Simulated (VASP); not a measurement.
# SnTe (Fm-3m) in VASP: further runs, part 2 of 2

VASP 6.6.1.

**3. Single point, r2SCAN**

This run uses another cell than the first one, of 31.28 Å³/atom.

Input file POSCAR:

```
SnTe
1.0
    0.0000000000      3.1508500000      3.1508500000
    3.1508500000      0.0000000000      3.1508500000
    3.1508500000      3.1508500000      0.0000000000
Sn Te
1 1
Direct
    0.0000000000      0.0000000000      0.0000000000
    0.5000000000      0.5000000000      0.5000000000
```

Input file INCAR.step1:

```
PREC = Accurate
ENCUT = 550
ISMEAR = 0
SIGMA = 0.1
LREAL = False
LASPH = True
NELM = 120
NBANDS = 17
GGA = PE
ALGO = Normal
EDIFF = 1E-5
LWAVE = True
LCHARG = False
GGA_COMPAT = False
```

Input file INCAR.step2:

```
PREC = Accurate
ENCUT = 550
EDIFF = 1E-6
ISMEAR = 0
SIGMA = 0.1
LREAL = False
LASPH = True
NELM = 120
ALGO = Normal
ISIF = 2
LWAVE = False
LCHARG = False
METAGGA = R2SCAN
LMIXTAU = True
NBANDS = 17
ISTART = 1
GGA_COMPAT = False
```

Input file KPOINTS:

```
Automatic mesh
0
Gamma
  6 6 6
```

Potentials or basis: VASP PAW PBE potentials, release 64 (Sn_d, Te).

The run is started by

```
cat potpaw_PBE.64/Sn_d/POTCAR potpaw_PBE.64/Te/POTCAR > POTCAR
cp INCAR.step1 INCAR
mpirun -np 1 vasp_std > vasp.out
cp INCAR.step2 INCAR
mpirun -np 1 vasp_std > vasp.out
```

OUTCAR:

```text
PREC = Accurate
   ENCUT = 550
   EDIFF = 1E-6
   ISMEAR = 0
   LREAL = False
   LASPH = True
   NELM = 120
   ISIF = 2
   METAGGA = R2SCAN
   ISTART = 1

 ion  position               nearest neighbor table
   1  0.000  0.000  0.000-   2 3.15   2 3.15   2 3.15   2 3.15   2 3.15   2 3.15
   2  0.500  0.500  0.500-   1 3.15   1 3.15   1 3.15   1 3.15   1 3.15   1 3.15

  LATTYP: Found a face centered cubic cell.
 ALAT       =     6.3017000000

  Lattice vectors:

 A1 = (   0.0000000000,   3.1508500000,   3.1508500000)
 A2 = (   3.1508500000,   0.0000000000,   3.1508500000)
 A3 = (   3.1508500000,   3.1508500000,   0.0000000000)

Analysis of symmetry for initial positions (statically):
=====================================================================
 Subroutine PRICEL returns:
 Original cell was already a primitive cell.

 Routine SETGRP: Setting up the symmetry group for a
 face centered cubic supercell.

 Subroutine GETGRP returns: Found 48 space group operations
 (whereof 48 operations were pure point group operations)
 out of a pool of 48 trial point group operations.

The static configuration has the point symmetry O_h .

Analysis of symmetry for dynamics (positions and initial velocities):
=====================================================================
 Subroutine PRICEL returns:
 Original cell was already a primitive cell.

 Routine SETGRP: Setting up the symmetry group for a
 face centered cubic supercell.

 Subroutine GETGRP returns: Found 48 space group operations
 (whereof 48 operations were pure point group operations)
 out of a pool of 48 trial point group operations.

The dynamic configuration has the point symmetry O_h .

 Subroutine INISYM returns: Found 48 space group operations
 (whereof 48 operations are pure point group operations),
 and found     1 'primitive' translations

----------------------------------------------------------------------------------------

                                     Primitive cell

  volume of cell :      62.5624

  direct lattice vectors                    reciprocal lattice vectors
     0.000000000  3.150850000  3.150850000    -0.158687338  0.158687338  0.158687338
     3.150850000  0.000000000  3.150850000     0.158687338 -0.158687338  0.158687338
     3.150850000  3.150850000  0.000000000     0.158687338  0.158687338 -0.158687338

  length of vectors
     4.455974803  4.455974803  4.455974803     0.274854533  0.274854533  0.274854533

  position of ions in fractional coordinates (direct lattice)
     0.000000000  0.000000000  0.000000000
     0.500000000  0.500000000  0.500000000

  ion indices of the primitive-cell ions
   primitive index   ion index
                 1           1
                 2           2

----------------------------------------------------------------------------------------

 KPOINTS: Automatic mesh

Automatic generation of k-mesh.
 Grid dimensions read from file:
 generate k-points for:    6    6    6

 Generating k-lattice:

  Cartesian coordinates                     Fractional coordinates (reciprocal lattice)
    -0.026447890  0.026447890  0.026447890     0.166666667  0.000000000  0.000000000
     0.026447890 -0.026447890  0.026447890     0.000000000  0.166666667  0.000000000
     0.026447890  0.026447890 -0.026447890     0.000000000  0.000000000  0.166666667

  Length of vectors
     0.045809089  0.045809089  0.045809089

  Shift w.r.t. Gamma in fractional coordinates (k-lattice)
     0.000000000  0.000000000  0.000000000

 Subroutine IBZKPT returns following result:
 ===========================================

 Found     16 irreducible k-points:

 Following reciprocal coordinates:
            Coordinates               Weight
  0.000000  0.000000  0.000000      1.000000
  0.166667  0.000000  0.000000      8.000000
  0.333333  0.000000  0.000000      8.000000
  0.500000  0.000000  0.000000      4.000000
  0.166667  0.166667  0.000000      6.000000
  0.333333  0.166667  0.000000     24.000000
[... 8 lines left out ...]
 -0.333333  0.333333  0.166667     24.000000
 -0.333333  0.500000  0.166667     12.000000
   k-points           NKPTS =     16   k-points in BZ     NKDIM =     16   number of bands    NBANDS=     17
   number of dos      NEDOS =    301   number of ions     NIONS =      2
   total plane-waves  NPLWV =  46656
   dimension x,y,z NGX =    36 NGY =   36 NGZ =   36
   dimension x,y,z NGXF=    72 NGYF=   72 NGZF=   72
   ions per type =               1   1
   NGX,Y,Z   is equivalent  to a cutoff of  13.43, 13.43, 13.43 a.u.
   NGXF,Y,Z  is equivalent  to a cutoff of  26.86, 26.86, 26.86 a.u.
 SYSTEM =  unknown system
   PREC   = accura    normal or accurate (medium, high low for compatibility)
   ISTART =      1    job   : 0-new  1-cont  2-samecut
   ICHARG =      0    charge: 1-file 2-atom 10-const
   ISPIN  =      1    spin polarized calculation?
   LNONCOLLINEAR =      F non collinear calculations
   LSORBIT =      F    spin-orbit coupling
   LASPH  =      T    aspherical Exc in radial PAW
   ENCUT  =  550.0 eV  40.42 Ry    6.36 a.u.   8.52  8.52  8.52*2*pi/ulx,y,z
   NELM   =    120;   NELMIN=  2; NELMDL=  0     # of ELM steps
   EDIFF  = 0.1E-05   stopping-criterion for ELM
   LREAL  =      F    real-space projection
[... 7 lines left out ...]
   TEBEG  =    0.0;   TEEND  =   0.0 temperature during run
   PSTRESS=    0.0 pullay stress
   NELECT =      20.0000    total number of electrons
   NUPDOWN=      -1.0000    fix difference up-down
   EMIN   =  10.00;   EMAX   =-10.00  energy-range for DOS
   EFERMI =   0.00;   METHOD = LEGACY
   ISMEAR =     0;   SIGMA  =   0.10  broadening in eV -4-tet -1-fermi 0-gaus
   EFERMI_NEDOS =   21; number of points for ismear=-14 and -15
   IALGO  =     38    algorithm
   IMIX   =      4    mixing-type and parameters
     AMIX     =   0.40;   BMIX     =  1.00
     AMIX_MAG =   1.60;   BMIX_MAG =  1.00
  volume/ion in A,a.u.               =      31.28       211.10
  Fermi-wavevector in a.u.,A,eV,Ry     =   1.119387  2.115336 17.048485  1.253028
  Thomas-Fermi vector in A             =   2.256026
   LORBIT       =      0    0 simple, 1 ext, 2 COOP (PROOUT), +10 PAW based schemes
   METAGGA = R2SCAN    functional components
   LHFCALC =     F    Hartree Fock is set to
   AEXX    =    0.0000 exact exchange contribution
   IVDW    =     0    specifies the selected vdW correction
   LEPSILON=     F    determine dielectric tensor
   LRPA    =     F    only Hartree local field effects (RPA)
 non-spin polarized calculation
 Gauss-broadening in eV      SIGMA  =   0.10
  energy-cutoff  :      550.00
  volume of cell :       62.56
 maximum number of plane-waves:      1853
 NGX is ok and might be reduce to    36

 number of electron      19.9999998 magnetization

 Free energy of the ion-electron system (eV)
  ---------------------------------------------------
  ext. energy  EPLUGINS =         0.00000000
  ---------------------------------------------------
  free energy    TOTEN  =       -50.67288102 eV

  energy without entropy =      -50.67072741  energy(sigma->0) =      -50.67180422

 E-fermi :   7.1197     XC(G=0): -10.0702

 val. band max:        7.1066551730   @ k =   0.5000   0.0000   0.0000
 cond. band min:       7.1354469330   @ k =   0.5000   0.0000   0.0000
 fundamental gap:      0.0287917600
 Fermi energy:         7.1197114549

 k-point     1 :       0.0000    0.0000    0.0000
  band No.  band energies     occupation
      1     -15.7506      2.00000
      2     -15.7506      2.00000
      3     -15.7395      2.00000
      4     -15.7395      2.00000
      5     -15.7395      2.00000
      6      -6.4826      2.00000
[... 9 lines left out ...]
     16      11.9814      0.00000
     17      14.0555      0.00000

 k-point     2 :       0.1667    0.0000    0.0000
  band No.  band energies     occupation
      1     -15.7519      2.00000
      2     -15.7519      2.00000
      3     -15.7390      2.00000
      4     -15.7379      2.00000
      5     -15.7379      2.00000
      6      -6.2378      2.00000
[... 9 lines left out ...]
     16      12.5593      0.00000
     17      15.7172      0.00000
[... 261 lines left out ...]
 k-point    16 :      -0.3333    0.5000    0.1667
  band No.  band energies     occupation
      1     -15.7668      2.00000
      2     -15.7494      2.00000
      3     -15.7397      2.00000
      4     -15.7321      2.00000
      5     -15.7281      2.00000
      6      -4.7196      2.00000
[... 9 lines left out ...]
     16      17.4934      0.00000
     17      18.7019      0.00000

------------------------ aborting loop because EDIFF is reached ----------------------------------------

  FORCE on cell =-STRESS in cart. coord.  units (eV):
  Direction    XX          YY          ZZ          XY          YZ          ZX
  --------------------------------------------------------------------------------------
  -------------------------------------------------------------------------------------
  Total        0.6519928      0.6519928      0.6519928      0.0000000      0.0000000     -0.0000000
  in kB       16.6970686     16.6970686     16.6970686      0.0000000      0.0000000     -0.0000000
  external PRESSURE =      16.6970686 kB  Pullay stress =       0.0000000 kB

 VOLUME and BASIS-vectors are now :
 -----------------------------------------------------------------------------
  energy-cutoff  :      550.00
  volume of cell :       62.56
      direct lattice vectors                 reciprocal lattice vectors
     0.000000000  3.150850000  3.150850000    -0.158687338  0.158687338  0.158687338
     3.150850000  0.000000000  3.150850000     0.158687338 -0.158687338  0.158687338
     3.150850000  3.150850000  0.000000000     0.158687338  0.158687338 -0.158687338

 POSITION                                       TOTAL-FORCE (eV/Angst)
 -----------------------------------------------------------------------------------
      0.00000      0.00000      0.00000         0.000000     -0.000000      0.000000
      3.15085      3.15085      3.15085        -0.000000      0.000000     -0.000000
 -----------------------------------------------------------------------------------
    total drift:                               -0.000000      0.000000      0.000000

  FREE ENERGIE OF THE ION-ELECTRON SYSTEM (eV)
  ---------------------------------------------------
  free  energy   TOTEN  =       -50.6728810217 eV

  energy  without entropy=      -50.6707274146  energy(sigma->0) =      -50.67180422
```

OUTCAR.step1:

```text
PREC = Accurate
   ENCUT = 550
   ISMEAR = 0
   LREAL = False
   LASPH = True
[... 531 lines left out ...]
      0.00000      0.00000      0.00000         0.000000     -0.000000     -0.000000
      3.15085      3.15085      3.15085        -0.000000      0.000000      0.000000
 -----------------------------------------------------------------------------------
    total drift:                               -0.000000      0.000000      0.000000

  FREE ENERGIE OF THE ION-ELECTRON SYSTEM (eV)
  ---------------------------------------------------
  free  energy   TOTEN  =        -7.5430668990 eV

  energy  without entropy=       -7.5414129215  energy(sigma->0) =       -7.54223991
```

Wall time 60 s (1 thread of Intel Xeon (Emerald Rapids), shared host); peak memory 0.22 GiB.

What came out:

- Free energy: -50.6729 eV
- Pressure: 1.7 GPa
- Band gap on the k mesh: 0.03 eV

Levels at points of the mesh, in eV from the valence-band top:
```
           k point  band 8  band 9  band 10  band 11  band 12  band 13
(0.00, 0.00, 0.00)   -2.58   -2.58    -2.58     3.35     3.35     3.35
(0.50, 0.00, 0.00)   -2.21   -2.21     0.00     0.03     0.19     0.19
(0.50, 0.50, 0.00)   -6.07   -4.21    -4.21     2.23     5.03     5.03
```

Caveat: semilocal functionals underestimate gaps, and a narrow one can read as zero; the PAW data sets were made with another functional, which shifts forces and pressure a little; spin-orbit coupling is left out, which moves the levels of the heavy elements. A k mesh can miss the band edges.
